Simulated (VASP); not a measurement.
# Y5Fe14Ni in VASP: further runs, part 2 of 2

VASP 6.6.1.

## 4. Single point, PBE

INCAR

```
SYSTEM = Y5Fe14Ni
PREC     = Accurate       ! precision mode
ENCUT    = 520            ! plane-wave cutoff, eV
EDIFF    = 1E-7           ! SCF threshold, eV
ISMEAR   = -1             ! smearing method
SIGMA    = 0.162          ! smearing width, eV
LREAL    = Auto         
LASPH    = .True.         ! aspherical terms in the spheres
NELM     = 60             ! most SCF steps
ALGO     = Normal         ! electronic algorithm
ISIF     = 2              ! what is computed and relaxed
LWAVE    = .False.        ! write WAVECAR
LCHARG   = .False.        ! write CHGCAR
GGA      = PE             ! functional
ISYM     = 0            
NBANDS   = 104            ! bands
```

KPOINTS

```
Automatic mesh
0
Gamma
  1 1 1
  0.25 0.25 0.25
```

POSCAR

```
Y5Fe14Ni
1.0
    6.9236040000     -0.0985920000      0.1848830000
   -0.0985920000      6.9182000000      0.2398490000
    0.1848830000      0.2398490000      7.1382230000
Fe Y Ni
14 5 1
Direct
    0.7286416104      0.2758675699      0.3176298909
    0.8131880373      0.4730628095      0.6072016403
    0.9934272136      0.7647970412      1.0225020136
    0.6666953106      0.9600908229      0.3935621719
    0.5218354740      0.5519621491      0.3667610164
    0.1411432956      0.5427958080      0.3062912117
    0.0328117106      0.6535325954      0.7363456610
    0.9019470748      0.0648955814      0.2008395057
    0.1267871419      0.0224220048      0.9476515818
    0.3162035701      0.6506191641      0.0241803849
    0.8146278808      0.7091157257      0.3918439443
    0.5866455292      0.7495012895      0.1116733226
    0.7367420986      0.5020840278      0.0087186347
    0.4147373310      0.3529382121      0.1544373496
    0.2853706719      0.3253666990      0.6653993489
    0.6146480731      0.0757398315      0.9570024497
    0.5338994920      0.6775052620      0.7075714923
    0.2830043836      0.9289654839      0.2710161700
    0.9542312310      1.0081135727      0.6002161651
    1.0361040816      0.3186386421      0.0517021967
```

Command:

```sh
> cat potpaw_PBE.64/Fe/POTCAR potpaw_PBE.64/Y_sv/POTCAR potpaw_PBE.64/Ni/POTCAR > POTCAR
> mpirun -np 1 vasp_std > vasp.out
```

Run time: 8 min. Hardware: 1 thread of Intel Xeon Platinum 8259CL at 2.50GHz (Skylake/Cascade Lake), shared host; peak memory 0.41 GiB.

The run converged. Its results:

```
Free energy            : -141.5195 eV
Pressure               : -2.5 GPa
Largest force          : 2.703 eV/Å
Band gap on the k mesh : zero (an odd number of electrons rules out a gap without spin polarisation)
```

Forces in eV/Å, atoms in the order of the input:
```
Fe  -0.702  1.820  0.119
Fe   0.875 -1.378 -0.201
Fe  -1.059 -1.748  0.974
Fe  -2.284  0.630  0.384
Fe  -0.636 -0.663 -0.053
Fe  -0.169 -0.473  0.101
Fe  -0.029 -0.783 -0.052
Fe   1.076 -1.904 -0.650
Fe   0.711  0.730 -0.599
Fe  -1.184 -1.203 -0.090
Fe   1.803 -1.448 -1.400
Fe   1.552 -0.591  0.503
Fe   0.174 -0.654  0.019
Fe  -0.166  0.631  0.097
Y   -0.069 -0.106 -0.176
Y    0.418  1.719 -0.843
Y   -0.245  1.987  0.354
Y   -0.297  0.637  1.409
Y   -0.445  0.656  0.451
Ni   0.678  2.142 -0.348
```

Stress tensor (GPa, compression positive):
```
-4.44  1.31 -2.40
 1.31  1.97  0.63
-2.40  0.63 -5.13
```

Levels at points of the mesh, in eV from the Fermi level:
```
           k point  band 87  band 88  band 89  band 90  band 91  band 92
(0.25, 0.25, 0.25)    -0.08    -0.05    -0.02     0.00     0.07     0.17
```

Caveat: the k points lie up to 0.91 Å⁻¹ apart, too coarse for converged energies and pressures of a metal; the atoms stand as in a frame of molecular dynamics; the run has no spin polarisation.

## 5. Single point, PBE

INCAR

```
SYSTEM = Y5Fe14Ni
  PREC = Accurate
  ENCUT = 520
  EDIFF = 1E-6
  ISMEAR = -1
  SIGMA = 0.0905
  LREAL = Auto
  LASPH = .TRUE.
  NELM = 80
  ALGO = Normal
  ISIF = 2
  LWAVE = .FALSE.
  LCHARG = .FALSE.
  GGA = PE
  NBANDS = 104
  ISYM = 0
```

KPOINTS is that of step 4.

POSCAR

```
Y5Fe14Ni
1.0
    6.9236040000     -0.0985920000      0.1848830000
   -0.0985920000      6.9182000000      0.2398490000
    0.1848830000      0.2398490000      7.1382230000
Fe Y Ni
14 5 1
Direct
    0.7295729024      0.2906814335      0.3486475166
    0.8178631005      0.4444692734      0.5418176913
    0.9831268270      0.7549734471      0.0212973084
    0.6409477050      0.9685519835      0.4149401666
    0.5068316427      0.5746235203      0.3687991491
    0.1650330063      0.5195735376      0.3519934876
    0.0429339494      0.6199950897      0.7252851361
    0.9091788358      0.0407665511      0.1688420876
    0.0936623189      0.0748966165      0.9411487356
    0.2817965423      0.6407886472      0.0210293365
    0.8865477162      0.7254136705      0.3840735510
    0.6218119305      0.7290028859      0.1139546820
    0.7743063391      0.5279461916     -0.0038521415
    0.4317620036      0.4071851351      0.1349018654
    0.3117453741      0.3279828689      0.6438989391
    0.6050586514      0.0902707096      0.9256203683
    0.5653132627      0.6892058998      0.7248314941
    0.2919597274      0.9538019715      0.2592218204
    0.9400587999     -0.0201846200      0.6105487836
    0.0337992374      0.3656351366      0.0490697578
```

Command:

```sh
> cat potpaw_PBE.64/Fe/POTCAR potpaw_PBE.64/Y_sv/POTCAR potpaw_PBE.64/Ni/POTCAR > POTCAR
> mpirun -np 1 vasp_std > vasp.out
```

It took 6.9 min on 1 thread of Intel Xeon Platinum 8259CL at 2.50GHz (Skylake/Cascade Lake), shared host; peak memory 0.42 GiB.

Results (log left out):

| Item | Value |
| --- | --- |
| Free energy | -140.8260 eV |
| Pressure | -4.0 GPa |
| Largest force | 2.720 eV/Å |
| Band gap on the k mesh | zero (an odd number of electrons rules out a gap without spin polarisation) |

Forces in eV/Å, atoms in the order of the input:
```
Fe  -1.023 -1.333 -2.139
Fe   1.167  0.887  1.636
Fe   0.801  0.623  0.550
Fe   0.440  0.087 -0.646
Fe   0.217  0.071  0.957
Fe  -0.129  0.171 -0.162
Fe  -0.233 -0.747 -0.071
Fe  -1.567 -0.114  1.564
Fe   1.346 -0.659 -1.272
Fe  -0.408  0.526 -0.599
Fe  -0.566 -0.518 -0.905
Fe  -0.363  1.372  1.365
Fe  -0.361 -2.210 -1.260
Fe  -0.153 -0.554 -0.667
Y   -0.288 -0.556 -0.145
Y    0.701  1.126  0.446
Y   -0.780  0.543 -0.432
Y   -0.560 -0.111  0.915
Y    0.668  1.383  0.058
Ni   1.091  0.015  0.806
```

Stress tensor (GPa, compression positive):
```
-5.54  0.38 -0.15
 0.38 -1.89  2.83
-0.15  2.83 -4.60
```

Levels at points of the mesh, in eV from the Fermi level:
| k point | band 85 | band 86 | band 87 | band 88 | band 89 | band 90 | band 91 | band 92 |
| --- | --- | --- | --- | --- | --- | --- | --- | --- |
| (0.25, 0.25, 0.25) | -0.17 | -0.13 | -0.07 | -0.05 | 0.02 | 0.03 | 0.08 | 0.14 |

Caveat: the k points lie up to 0.91 Å⁻¹ apart, too coarse for converged energies and pressures of a metal; atoms lie so close that the PAW spheres overlap strongly, which falsifies energies and pressures; the atoms stand as in a frame of molecular dynamics; the run has no spin polarisation. Spin polarisation is off, so any magnetic state and its effect on volume and gap are missing.

## 6. Overview

| cell | smearing | gap on the mesh (eV) | pressure (GPa) | largest force (eV/Å) |
| --- | --- | --- | --- | --- |
| as given, atomic positions A | fermi-dirac 0.162 eV | none | -6.6 | 2.87 |
| as given, atomic positions B | fermi-dirac 0.162 eV | none | -4.3 | 2.79 |
| as given, atomic positions C | fermi-dirac 0.162 eV | none | -2.5 | 2.70 |
| as given, atomic positions D | fermi-dirac 0.0905 eV | none | -4.0 | 2.72 |

Alike in all rows: task single point; level PBE; potentials or basis VASP PAW PBE potentials, release 64 (Fe, Y_sv, Ni); no spin polarisation; k mesh 1 × 1 × 1, shifted; cutoff (eV) 520.

Caveats: all runs use coarse meshes; the atoms stand as in a frame of molecular dynamics; the run has no spin polarisation; atoms lie so close that the PAW spheres overlap strongly, which falsifies energies and pressures (at least some runs).

Absolute energies hang on the potentials; compare differences alone.
